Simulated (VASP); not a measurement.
# BP in VASP: notebook, part 2 of 2

VASP 6.6.1. Earlier steps stand in the parts before.

**3. Single point, HSE06 (strain along [111] -2.0%)**

POSCAR reads:

```
BP
1.0
   -0.0302442092      2.2380714775      2.2380714775
    2.2380714775     -0.0302442092      2.2380714775
    2.2380714775      2.2380714775     -0.0302442092
B P
1 1
Direct
   -0.0005990595     -0.0005990595     -0.0005990595
    0.2505990595      0.2505990595      0.2505990595
```

INCAR.step1 reads:

```
PREC = Accurate ; ENCUT = 520
EDIFF = 1E-5 ; ISMEAR = 0
SIGMA = 0.01 ; LREAL = False
LASPH = True ; NELM = 100
ALGO = Normal ; ISIF = 2
LWAVE = True ; LCHARG = False
GGA = PE ; NBANDS = 11
```

INCAR.step2 reads:

```
PREC = Accurate ; ENCUT = 520
EDIFF = 1E-6 ; ISMEAR = 0
SIGMA = 0.01 ; LREAL = False
LASPH = True ; NELM = 100
ALGO = Normal ; ISIF = 2
LWAVE = False ; LCHARG = False
GGA = PE ; LHFCALC = True
HFSCREEN = 0.2079 ; PRECFOCK = Normal
ISTART = 1 ; NBANDS = 11
```

KPOINTS reads:

```
Automatic mesh
0
Gamma
  6 6 6
```

Potentials or basis: VASP PAW PBE potentials, release 64 (B, P).

Launch:

```bash
cat potpaw_PBE.64/B/POTCAR potpaw_PBE.64/P/POTCAR > POTCAR
cp INCAR.step1 INCAR
mpirun -np 1 vasp_std > vasp.out
cp INCAR.step2 INCAR
mpirun -np 1 vasp_std > vasp.out
```

OUTCAR:

```text
PREC = Accurate
   ENCUT = 520
   EDIFF = 1E-6
   ISMEAR = 0
   LREAL = False
   LASPH = True
   NELM = 100
   ISIF = 2
   GGA = PE
   LHFCALC = True
   HFSCREEN = 0.2079
   PRECFOCK = Normal
   ISTART = 1

 ion  position               nearest neighbor table
   1  0.999  0.999  0.999-   2 1.93   2 1.96   2 1.96   2 1.96
   2  0.251  0.251  0.251-   1 1.93   1 1.96   1 1.96   1 1.96

  LATTYP: Found a trigonal (rhomboedric) cell.
 ALAT       =     3.1652555330
 COS(alpha) =     0.4864420706

  Lattice vectors:

 A1 = (  -0.0302442092,   2.2380714775,   2.2380714775)
 A2 = (   2.2380714775,  -0.0302442092,   2.2380714775)
 A3 = (   2.2380714775,   2.2380714775,  -0.0302442092)

Analysis of symmetry for initial positions (statically):
=====================================================================
 Subroutine PRICEL returns:
 Original cell was already a primitive cell.

 Routine SETGRP: Setting up the symmetry group for a
 trigonal (rhombohedral) supercell.

 Subroutine GETGRP returns: Found  6 space group operations
 (whereof  6 operations were pure point group operations)
 out of a pool of 12 trial point group operations.

The static configuration has the point symmetry C_3v.

Analysis of symmetry for dynamics (positions and initial velocities):
=====================================================================
 Subroutine PRICEL returns:
 Original cell was already a primitive cell.

 Routine SETGRP: Setting up the symmetry group for a
 trigonal (rhombohedral) supercell.

 Subroutine GETGRP returns: Found  6 space group operations
 (whereof  6 operations were pure point group operations)
 out of a pool of 12 trial point group operations.

The dynamic configuration has the point symmetry C_3v.

 Subroutine INISYM returns: Found  6 space group operations
 (whereof  6 operations are pure point group operations),
 and found     1 'primitive' translations

[... 129 lines left out ...]
   ENCUTFOCK=  -1.0 apply spherical cutoff to Coloumb kernel
   IVDW    =     0    specifies the selected vdW correction
   LEPSILON=     F    determine dielectric tensor
   LRPA    =     F    only Hartree local field effects (RPA)
 non-spin polarized calculation
 Gauss-broadening in eV      SIGMA  =   0.01
  energy-cutoff  :      520.00
  volume of cell :       22.88
 maximum number of plane-waves:       628
  NGX = 18; NGY = 18; NGZ = 18

 number of electron       8.0000000 magnetization

 Free energy of the ion-electron system (eV)
  ---------------------------------------------------
  ext. energy  EPLUGINS =         0.00000000
  ---------------------------------------------------
  free energy    TOTEN  =       -14.81653960 eV

  energy without entropy =      -14.81653960  energy(sigma->0) =      -14.81653960

 E-fermi :   7.4602     XC(G=0):  -9.0772

 val. band max:        7.3767364189   @ k =   0.0000   0.0000   0.0000
 cond. band min:       9.2228622876   @ k =   0.5000   0.5000   0.0000
 fundamental gap:      1.8461258687
 Fermi energy:         7.4602415301

 k-point     1 :       0.0000    0.0000    0.0000
  band No.  band energies     occupation
      1     -10.0383      2.00000
      2       7.1992      2.00000
      3       7.1992      2.00000
      4       7.3767      2.00000
      5      11.5090      0.00000
      6      11.5090      0.00000
      7      11.8489      0.00000
      8      16.3145      0.00000
      9      20.0216      0.00000
     10      20.7798      0.00000
     11      20.7798      0.00000
[... 309 lines left out ...]
 k-point    24 :      -0.3333    0.5000    0.1667
  band No.  band energies     occupation
      1      -4.2944      2.00000
      2      -2.0281      2.00000
      3       1.3340      2.00000
      4       1.5087      2.00000
      5      11.9435      0.00000
      6      12.7308      0.00000
      7      17.8389      0.00000
      8      18.6723      0.00000
      9      21.9727      0.00000
     10      25.3537      0.00000
     11      25.6995      0.00000

 [... further k-points ...]

------------------------ aborting loop because EDIFF is reached ----------------------------------------

  FORCE on cell =-STRESS in cart. coord.  units (eV):
  Direction    XX          YY          ZZ          XY          YZ          ZX
  --------------------------------------------------------------------------------------
  -------------------------------------------------------------------------------------
  Total        0.2387837      0.2387837      0.2387837      0.3913145      0.3913145      0.3913145
  in kB       16.7243277     16.7243277     16.7243277     27.4075329     27.4075329     27.4075329
  external PRESSURE =      16.7243277 kB  Pullay stress =       0.0000000 kB

 VOLUME and BASIS-vectors are now :
 -----------------------------------------------------------------------------
  energy-cutoff  :      520.00
  volume of cell :       22.88
      direct lattice vectors                 reciprocal lattice vectors
    -0.030244209  2.238071478  2.238071478    -0.218928363  0.221927381  0.221927381
     2.238071478 -0.030244209  2.238071478     0.221927381 -0.218928363  0.221927381
     2.238071478  2.238071478 -0.030244209     0.221927381  0.221927381 -0.218928363

 POSITION                                       TOTAL-FORCE (eV/Angst)
 -----------------------------------------------------------------------------------
      4.44324      4.44324      4.44324        -0.002576     -0.002576     -0.002576
      1.11414      1.11414      1.11414         0.002576      0.002576      0.002576
 -----------------------------------------------------------------------------------
    total drift:                                0.000025      0.000025      0.000025

  FREE ENERGIE OF THE ION-ELECTRON SYSTEM (eV)
  ---------------------------------------------------
  free  energy   TOTEN  =       -14.8165395989 eV

  energy  without entropy=      -14.8165395989  energy(sigma->0) =      -14.81653960
```

Run time: 6 min. Hardware: 1 thread of AMD EPYC 9R45 (Zen 5), shared host; peak memory 0.21 GiB.

What came out:

| Item | Value |
| --- | --- |
| Free energy | -14.8165 eV |
| Pressure | 1.7 GPa |
| Largest force | 0.004 eV/Å |
| Band gap on the k mesh | 1.85 eV (least direct gap 4.13 eV) |

Forces on the atoms (eV/Å):
```
B   -0.003 -0.003 -0.003
P    0.003  0.003  0.003
```

Levels at points of the mesh, in eV from the valence-band top:
```csv
k point,band 2,band 3,band 4,band 5,band 6,band 7
"(0.00, 0.00, 0.00)",-0.18,-0.18,0.00,4.13,4.13,4.47
"(0.50, 0.00, 0.00)",-10.28,-2.05,-2.00,4.84,5.56,5.78
"(0.50, 0.50, 0.00)",-9.81,-4.84,-4.60,1.85,2.33,13.84
"(0.50, 0.50, 0.50)",-10.26,-2.23,-2.23,4.46,5.49,5.49
```

Caveat: the cell differs from its parent crystal (strain along [111] -2.0%); the PAW data sets were made with another functional, which shifts forces and pressure a little.

**4. Single point, HSE06 (epitaxial 111 strain -0.5%)**

POSCAR reads:

```
BP
1.0
    0.0089910429      2.2659651511      2.2659651511
    2.2659651511      0.0089910429      2.2659651511
    2.2659651511      2.2659651511      0.0089910429
B P
1 1
Direct
    0.0001565426      0.0001565426      0.0001565426
    0.2498434574      0.2498434574      0.2498434574
```

INCAR.step1 reads:

```
SYSTEM = BP
ALGO     = Normal         ! electronic algorithm
EDIFF    = 1E-5           ! SCF threshold, eV
ENCUT    = 520            ! plane-wave cutoff, eV
GGA      = PE             ! functional
ISIF     = 2              ! what is computed and relaxed
ISMEAR   = 0              ! smearing method
LASPH    = .True.         ! aspherical terms in the spheres
LCHARG   = .False.        ! write CHGCAR
LREAL    = .False.        ! projectors in reciprocal space
LWAVE    = .True.         ! write WAVECAR
NBANDS   = 11             ! bands
NELM     = 80             ! most SCF steps
PREC     = Accurate       ! precision mode
SIGMA    = 0.01           ! smearing width, eV
```

INCAR.step2 reads:

```
SYSTEM = BP
ALGO     = Normal         ! electronic algorithm
EDIFF    = 1E-6           ! SCF threshold, eV
ENCUT    = 520            ! plane-wave cutoff, eV
GGA      = PE             ! functional
HFSCREEN = 0.2079         ! screening, 1/A
ISIF     = 2              ! what is computed and relaxed
ISMEAR   = 0              ! smearing method
ISTART   = 1            
LASPH    = .True.         ! aspherical terms in the spheres
LCHARG   = .False.        ! write CHGCAR
LHFCALC  = .True.         ! exact exchange
LREAL    = .False.        ! projectors in reciprocal space
LWAVE    = .False.        ! write WAVECAR
NBANDS   = 11             ! bands
NELM     = 80             ! most SCF steps
PREC     = Accurate       ! precision mode
PRECFOCK = Normal       
SIGMA    = 0.01           ! smearing width, eV
```

KPOINTS reads:

```
k-points
0
Gamma
  6 6 6
  0 0 0
```

Launch:

```bash
cat potpaw_PBE.64/B/POTCAR potpaw_PBE.64/P/POTCAR > POTCAR
cp INCAR.step1 INCAR
mpirun -np 1 vasp_std > vasp.out
cp INCAR.step2 INCAR
mpirun -np 1 vasp_std > vasp.out
```

Run time: 5.9 min. Hardware: 1 thread of AMD EPYC 9R45 (Zen 5), shared host; peak memory 0.21 GiB.

The run converged. Its results:

| Property | Result |
| --- | --- |
| Free energy | -14.8249 eV |
| Pressure | -0.3 GPa |
| Band gap on the k mesh | 2.02 eV (least direct gap 4.26 eV) |

Stress tensor (GPa, compression positive):
```
-0.34 -0.79 -0.79
-0.79 -0.34 -0.79
-0.79 -0.79 -0.34
```

Levels at points of the mesh, in eV from the valence-band top:
| k point | band 1 | band 2 | band 3 | band 4 | band 5 | band 6 | band 7 | band 8 |
| --- | --- | --- | --- | --- | --- | --- | --- | --- |
| (0.00, 0.00, 0.00) | -17.21 | -0.05 | 0.00 | 0.00 | 4.26 | 4.37 | 4.37 | 8.83 |
| (0.50, 0.00, 0.00) | -13.48 | -10.09 | -1.99 | -1.97 | 4.75 | 5.67 | 5.73 | 11.36 |
| (0.50, 0.50, 0.00) | -11.76 | -9.65 | -4.61 | -4.55 | 2.02 | 2.39 | 13.89 | 13.93 |
| (0.50, 0.50, 0.50) | -13.55 | -10.09 | -1.92 | -1.92 | 4.87 | 5.75 | 5.75 | 11.43 |

Caveat: the cell differs from its parent crystal (epitaxial 111 strain -0.5%); the PAW data sets were made with another functional, which shifts forces and pressure a little.

**5. The runs side by side**

```tsv
cell	gap on the mesh (eV)	pressure (GPa)
a = 3.218, b = 3.218, c = 3.240 Å, angles 59.8, 59.8, 60.5°, 2 atoms, epitaxial xy strain +1.0%	1.89	-4.5
a = 3.165 Å, angles 60.9°, 2 atoms, strain along [111] -2.0%	1.85	1.7
a = 3.205 Å, angles 59.7°, 2 atoms, epitaxial 111 strain -0.5%	2.02	-0.3
```

Alike in all rows: task single point; level HSE06; potentials or basis VASP PAW PBE potentials, release 64 (B, P); no spin polarisation; k mesh 6 × 6 × 6; cutoff (eV) 520; smearing gaussian 0.01 eV.

Caveats: the PAW data sets were made with another functional, which shifts forces and pressure a little; the cell stands under tension (at least some runs).

Total energies depend on the potentials used, so only differences within one code and one set of settings carry meaning.
